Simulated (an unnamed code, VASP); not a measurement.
One calculation of IrS, two programs

```
CELL_PARAMETERS angstrom
2.94581 0.00000 0.00000
0.00000 2.94581 0.00000
0.00000 0.00000 3.26067
ATOMIC_POSITIONS crystal
Ir 0.50000 0.50000 0.50000
S 0.00000 0.00000 0.00000
```

Alike in both runs: functional PBE; k mesh 18 × 18 × 16; occupations gaussian, width 0.1 eV; no spin polarisation.

The unnamed code relaxed the structure, and its values are those at the end. VASP's run is a single point on that final structure, the one shown.

|  | VASP | unnamed code |
| --- | --- | --- |
| version | VASP 6.6.1 | unnamed code |
| potentials or method | VASP PAW PBE potentials, release 64 (Ir, S), cutoff 500 eV | scalar-relativistic, plane waves, PAW |
| valence electrons in the cell | 15 | 23 |

```csv
,VASP,unnamed code,unnamed code less VASP
gap on the k mesh at the Fermi level (eV),none,none,-
pressure (GPa),0.3,0.0,-0.29
```

A gap of «none» marks a metal or a gap that the smearing closes. VASP's potentials hold 15 valence electrons a cell and the unnamed code's 23, so a difference there can come from the potentials and not from the codes.

Spin-orbit coupling is off throughout.

How long it took:

- unnamed code: 62 s of wall time on 1 thread of an Arm Neoverse V2, started by `dft run input.yaml --threads 1 --pin off --max-ram 2560MiB --backend cpu --events-out ev --progress --plain --runs-dir out`.

Each time is that of a single run on a shared host, so it is rough. The unnamed code's time covers its whole relaxation, of 5 steps. The unnamed code was a development build. These times show the scale of the cost.
